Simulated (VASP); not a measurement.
# Al3B2Sb (Cmmm) in VASP: relaxation of cell and atoms with PBE

Aim: the relaxation of cell and atoms of Al3B2Sb with PBE.

All numbers are computed with VASP 6.6.1; they aren't measurements. Logs are shortened: lines on timing, memory, paths and dates and some standing lists are left out, and cuts for length are marked.

## 1. The cell of the first run

Symmetry: Cmmm, No. 65, orthorhombic system. The conventional cell has a = 5.764 Å, b = 7.104 Å, c = 5.156 Å, α = 90.00°, β = 90.00°, γ = 90.00°. Al (site symmetry 2/m) has 4 Al at 2.29 to 2.88 Å and 2 B at 2.58 Å within 3.0 Å. Within 3.0 Å of Al (site symmetry mmm) lie 4 Al at 2.29 Å. Within 3.0 Å of B (site symmetry 2/m) lie 2 Sb at 2.29 Å and 2 Al at 2.58 Å and 2 B at 2.88 Å. Sb (site symmetry mmm) has 4 B at 2.29 Å within 3.0 Å.

The cell was generated, and may not be a known phase.

## 2. Relaxation of cell and atoms, PBE

Input file INCAR:

```
SYSTEM = Al3B2Sb
PREC = Accurate
ENCUT = 500
EDIFF = 1E-7
ISMEAR = 0
SIGMA = 0.2
LREAL = .False.
LASPH = .True.
NELM = 120
ALGO = Normal
ISIF = 3
LWAVE = .False.
LCHARG = .False.
GGA = PE
IBRION = 2
NSW = 36
EDIFFG = -0.08
GGA_COMPAT = .False.
NELMIN = 4
```

Input file KPOINTS:

```
Automatic mesh
0
Gamma
  4 4 3
  0 0 0
```

Input file POSCAR:

```
Al3B2Sb
1.0
    2.8820452700     -3.5519298900      0.0000000000
    2.8820452700      3.5519298900      0.0000000000
    0.0000000000      0.0000000000      5.1563434300
Al B Sb
3 2 1
Direct
    0.0000000000      0.5000000000      0.5000000000
    0.5000000000      0.0000000000      0.5000000000
    0.5000000000      0.5000000000      0.5000000000
    0.0000000000      0.5000000000      0.0000000000
    0.5000000000      0.0000000000      0.0000000000
    0.0000000000      0.0000000000      0.0000000000
```

Potentials or basis: VASP PAW PBE potentials, release 64 (Al, B, Sb).

On the command line:

```
$ cat potpaw_PBE.64/Al/POTCAR potpaw_PBE.64/B/POTCAR potpaw_PBE.64/Sb/POTCAR > POTCAR
$ mpirun -np 1 vasp_std > vasp.out
```

OUTCAR:

```text
SYSTEM = Al3B2Sb
   PREC = Accurate
   ENCUT = 500
   EDIFF = 1E-7
   ISMEAR = 0
   LREAL = .False.
   LASPH = .True.
   NELM = 120
   ISIF = 3
   GGA = PE
   IBRION = 2
   NSW = 36
   EDIFFG = -0.08
   NELMIN = 4

 ion  position               nearest neighbor table
   1  0.000  0.500  0.500-   3 2.29   3 2.29   4 2.58   4 2.58   2 2.88   2 2.88   6 3.45   6 3.45
                             6 3.45   6 3.45
   2  0.500  0.000  0.500-   3 2.29   3 2.29   5 2.58   5 2.58   1 2.88   1 2.88   6 3.45   6 3.45
                             6 3.45   6 3.45
   3  0.500  0.500  0.500-   1 2.29   2 2.29   2 2.29   1 2.29
   4  0.000  0.500  0.000-   6 2.29   6 2.29   1 2.58   1 2.58
   5  0.500  0.000  0.000-   6 2.29   6 2.29   2 2.58   2 2.58
   6  0.000  0.000  0.000-   4 2.29   5 2.29   4 2.29   5 2.29   1 3.45   2 3.45   1 3.45   1 3.45
                             1 3.45   2 3.45   2 3.45   2 3.45

  LATTYP: Found a base centered orthorhombic cell.
 ALAT       =     5.7640905400
 B/A-ratio  =     1.2324337605
 C/A-ratio  =     0.8945632263

  Lattice vectors:

 A1 = (   2.8820452700,  -3.5519298900,   0.0000000000)
 A2 = (   2.8820452700,   3.5519298900,   0.0000000000)
 A3 = (   0.0000000000,   0.0000000000,   5.1563434300)

Analysis of symmetry for initial positions (statically):
=====================================================================
 Subroutine PRICEL returns:
 Original cell was already a primitive cell.

 Routine SETGRP: Setting up the symmetry group for a
 base centered orthorhombic supercell.

 Subroutine GETGRP returns: Found  8 space group operations
 (whereof  8 operations were pure point group operations)
 out of a pool of  8 trial point group operations.

The static configuration has the point symmetry D_2h.

Analysis of symmetry for dynamics (positions and initial velocities):
=====================================================================
 Subroutine PRICEL returns:
 Original cell was already a primitive cell.

 Routine SETGRP: Setting up the symmetry group for a
 base centered orthorhombic supercell.

 Subroutine GETGRP returns: Found  8 space group operations
 (whereof  8 operations were pure point group operations)
 out of a pool of  8 trial point group operations.

The dynamic configuration has the point symmetry D_2h.

 Subroutine INISYM returns: Found  8 space group operations
 (whereof  8 operations are pure point group operations),
 and found     1 'primitive' translations

----------------------------------------------------------------------------------------

                                     Primitive cell

  volume of cell :     105.5691

  direct lattice vectors                    reciprocal lattice vectors
     2.882045270 -3.551929890  0.000000000     0.173487906 -0.140768544  0.000000000
     2.882045270  3.551929890  0.000000000     0.173487906  0.140768544  0.000000000
     0.000000000  0.000000000  5.156343430     0.000000000  0.000000000  0.193935880

  length of vectors
     4.574100008  4.574100008  5.156343430     0.223414048  0.223414048  0.193935880

  position of ions in fractional coordinates (direct lattice)
     0.000000000  0.500000000  0.500000000
     0.500000000  0.000000000  0.500000000
     0.500000000  0.500000000  0.500000000
     0.000000000  0.500000000  0.000000000
     0.500000000  0.000000000  0.000000000
     0.000000000  0.000000000  0.000000000

  ion indices of the primitive-cell ions
   primitive index   ion index
                 1           1
                 2           2
                 3           3
                 4           4
                 5           5
                 6           6

----------------------------------------------------------------------------------------

 KPOINTS: Automatic mesh

Automatic generation of k-mesh.
 Grid dimensions read from file:
 generate k-points for:    4    4    3

 Generating k-lattice:

  Cartesian coordinates                     Fractional coordinates (reciprocal lattice)
     0.043371977 -0.035192136  0.000000000     0.250000000  0.000000000  0.000000000
     0.043371977  0.035192136  0.000000000     0.000000000  0.250000000  0.000000000
     0.000000000  0.000000000  0.064645293     0.000000000  0.000000000  0.333333333

  Length of vectors
     0.055853512  0.055853512  0.064645293

  Shift w.r.t. Gamma in fractional coordinates (k-lattice)
     0.000000000  0.000000000  0.000000000

 Subroutine IBZKPT returns following result:
 ===========================================

 Found     14 irreducible k-points:

 Following reciprocal coordinates:
            Coordinates               Weight
  0.000000  0.000000  0.000000      1.000000
  0.250000  0.000000  0.000000      4.000000
  0.500000  0.000000  0.000000      2.000000
  0.250000  0.250000  0.000000      2.000000
  0.500000  0.250000  0.000000      4.000000
 -0.250000  0.250000  0.000000      2.000000
  0.500000  0.500000  0.000000      1.000000
  0.000000  0.000000  0.333333      2.000000
  0.250000  0.000000  0.333333      8.000000
  0.500000  0.000000  0.333333      4.000000
  0.250000  0.250000  0.333333      4.000000
  0.500000  0.250000  0.333333      8.000000
 -0.250000  0.250000  0.333333      4.000000
  0.500000  0.500000  0.333333      2.000000
   k-points           NKPTS =     14   k-points in BZ     NKDIM =     14   number of bands    NBANDS=     14
   number of dos      NEDOS =    301   number of ions     NIONS =      6
   total plane-waves  NPLWV =  51840
   dimension x,y,z NGX =    36 NGY =   36 NGZ =   40
   dimension x,y,z NGXF=    72 NGYF=   72 NGZF=   80
   ions per type =               3   2   1
   NGX,Y,Z   is equivalent  to a cutoff of  13.08, 13.08, 12.90 a.u.
   NGXF,Y,Z  is equivalent  to a cutoff of  26.17, 26.17, 25.79 a.u.
 SYSTEM =  Al3B2Sb
   PREC   = accura    normal or accurate (medium, high low for compatibility)
   ISTART =      0    job   : 0-new  1-cont  2-samecut
   ICHARG =      2    charge: 1-file 2-atom 10-const
   ISPIN  =      1    spin polarized calculation?
   LNONCOLLINEAR =      F non collinear calculations
   LSORBIT =      F    spin-orbit coupling
   LASPH  =      T    aspherical Exc in radial PAW
   ENCUT  =  500.0 eV  36.75 Ry    6.06 a.u.   8.34  8.34  9.40*2*pi/ulx,y,z
   NELM   =    120;   NELMIN=  4; NELMDL= -5     # of ELM steps
   EDIFF  = 0.1E-06   stopping-criterion for ELM
   LREAL  =      F    real-space projection
   EDIFFG = -.8E-01   stopping-criterion for IOM
   NSW    =     36    number of steps for IOM
   IBRION =      2    ionic relax: 0-MD 1-quasi-New 2-CG
   NFREE  =      1    steps in history (QN), initial steepest desc. (CG)
   ISIF   =      3    stress and relaxation
   ISYM   =      2    0-nonsym 1-usesym 2-fastsym
   POTIM  = 0.5000    time-step for ionic-motion
   TEBEG  =    0.0;   TEEND  =   0.0 temperature during run
   PSTRESS=    0.0 pullay stress
   NELECT =      20.0000    total number of electrons
   NUPDOWN=      -1.0000    fix difference up-down
   EMIN   =  10.00;   EMAX   =-10.00  energy-range for DOS
   EFERMI =   0.00;   METHOD = LEGACY
   ISMEAR =     0;   SIGMA  =   0.20  broadening in eV -4-tet -1-fermi 0-gaus
   EFERMI_NEDOS =   21; number of points for ismear=-14 and -15
   IALGO  =     38    algorithm
   IMIX   =      4    mixing-type and parameters
     AMIX     =   0.40;   BMIX     =  1.00
     AMIX_MAG =   1.60;   BMIX_MAG =  1.00
  volume/ion in A,a.u.               =      17.59       118.74
  Fermi-wavevector in a.u.,A,eV,Ry     =   0.940241  1.776798 12.028272  0.884053
  Thomas-Fermi vector in A             =   2.067633
   LORBIT       =      0    0 simple, 1 ext, 2 COOP (PROOUT), +10 PAW based schemes
   GGA     = PE    functional components
   LHFCALC =     F    Hartree Fock is set to
   AEXX    =    0.0000 exact exchange contribution
   IVDW    =     0    specifies the selected vdW correction
   LEPSILON=     F    determine dielectric tensor
   LRPA    =     F    only Hartree local field effects (RPA)
 conjugate gradient relaxation of ions
 non-spin polarized calculation
 Gauss-broadening in eV      SIGMA  =   0.20
  energy-cutoff  :      500.00
  volume of cell :      105.57
 maximum number of plane-waves:      2701
 NGX is ok and might be reduce to    36

--------------------------------------- Ionic step        1  -------------------------------------------

 number of electron      20.0000000 magnetization

 Free energy of the ion-electron system (eV)
  ---------------------------------------------------
  ext. energy  EPLUGINS =         0.00000000
  ---------------------------------------------------
  free energy    TOTEN  =       -20.52385044 eV

  energy without entropy =      -20.45184621  energy(sigma->0) =      -20.48784832

------------------------ aborting loop because EDIFF is reached ----------------------------------------

  FORCE on cell =-STRESS in cart. coord.  units (eV):
  Direction    XX          YY          ZZ          XY          YZ          ZX
  --------------------------------------------------------------------------------------
  -------------------------------------------------------------------------------------
  Total        8.0900752     14.2870249     -7.1030765      0.0000000      0.0000000      0.0000000
  in kB      122.7795752    216.8280025   -107.8003226      0.0000000      0.0000000      0.0000000
  external PRESSURE =      77.2690850 kB  Pullay stress =       0.0000000 kB
[... 225 lines left out ...]
  energy  without entropy=      -23.3225835911  energy(sigma->0) =      -23.35002210

--------------------------------------- Ionic step        7  -------------------------------------------

 number of electron      20.0000000 magnetization

 Free energy of the ion-electron system (eV)
  ---------------------------------------------------
  ext. energy  EPLUGINS =         0.00000000
  ---------------------------------------------------
  free energy    TOTEN  =       -23.39038300 eV

  energy without entropy =      -23.33815013  energy(sigma->0) =      -23.36426657

 E-fermi :   6.1623     XC(G=0):  -9.7648

 val. band max:        6.1418599808   @ k =   0.2500   0.2500   0.3333
 cond. band min:       6.1930759087   @ k =   0.5000   0.2500   0.0000
 fundamental gap:      0.0512159279
 Fermi energy:         6.1622797246

 k-point     1 :       0.0000    0.0000    0.0000
  band No.  band energies     occupation
      1      -5.7215      2.00000
      2      -0.8132      2.00000
      3      -0.3627      2.00000
      4       0.7697      2.00000
      5       1.2592      2.00000
      6       2.1892      2.00000
      7       2.8978      2.00000
      8       3.1207      2.00000
      9       4.4351      2.00000
     10       6.0007      1.74689
     11       6.6001      0.00196
     12       7.9339      0.00000
     13       8.4320      0.00000
     14       8.6071      0.00000
[... 252 lines left out ...]
  FREE ENERGIE OF THE ION-ELECTRON SYSTEM (eV)
  ---------------------------------------------------
  free  energy   TOTEN  =       -23.3903830022 eV

  energy  without entropy=      -23.3381501318  energy(sigma->0) =      -23.36426657

 reached required accuracy - stopping structural energy minimisation
```

Wall time 2 min (1 thread of Intel Xeon 8481C, shared host); peak memory 0.23 GiB.

Results:

```
Free energy                           : -23.3904 eV
Relaxed volume                        : 17.89 Å³/atom
Relaxed cell                          : a = 5.154 Å, b = 5.154 Å, c = 4.185 Å, α = 90.00°, β = 90.00°, γ = 105.06°
Space group after relaxing (to 0.1 Å) : Cmmm (No. 65)
Energy gained by relaxing             : 477.8 meV/atom
Ionic steps                           : 7
Pressure after relaxing               : 0.2 GPa
Band gap on the k mesh                : zero (bands 10 and 11 overlap by 1.72 eV)
```

Step by step:
| step | energy change (eV) | largest force (eV/Å) | pressure (GPa) | volume (Å³) |
| --- | --- | --- | --- | --- |
| 1 | 0.0000 | 0.0000 | 7.73 | 105.57 |
| 2 | -1.6242 | 0.0000 | -4.30 | 118.19 |
| 3 | -2.0343 | 0.0000 | -8.48 | 126.56 |
| 4 | -2.4848 | 0.0000 | 0.65 | 112.88 |
| 5 | -2.6583 | 0.0000 | -3.97 | 117.22 |
| 6 | -2.8536 | 0.0000 | -0.91 | 109.44 |
| 7 | -2.8665 | 0.0000 | 0.24 | 107.33 |

Final structure:
```cif
data_structure
_symmetry_space_group_name_H-M 'P 1'
_symmetry_Int_Tables_number 1
_cell_length_a 5.1535
_cell_length_b 5.1535
_cell_length_c 4.1851
_cell_angle_alpha 90.000
_cell_angle_beta 90.000
_cell_angle_gamma 105.065
_cell_volume 107.33
loop_
_atom_site_label
_atom_site_type_symbol
_atom_site_fract_x
_atom_site_fract_y
_atom_site_fract_z
_atom_site_occupancy
Al1 Al 0.00000 0.50000 0.50000 1
Al2 Al 0.50000 0.00000 0.50000 1
Al3 Al 0.50000 0.50000 0.50000 1
B1 B 0.00000 0.50000 0.00000 1
B2 B 0.50000 0.00000 0.00000 1
Sb1 Sb 0.00000 0.00000 0.00000 1
```

Caveat: the k points lie up to 0.50 Å⁻¹ apart in the final cell, too coarse for converged energies and pressures of a metal; a cell axis changed by over 15 % at a fixed basis, so the end point is rough; spin-orbit coupling is left out, which moves the levels of the heavy elements.

The gap in the log of VASP goes by the Fermi energy; the results here count the filled bands.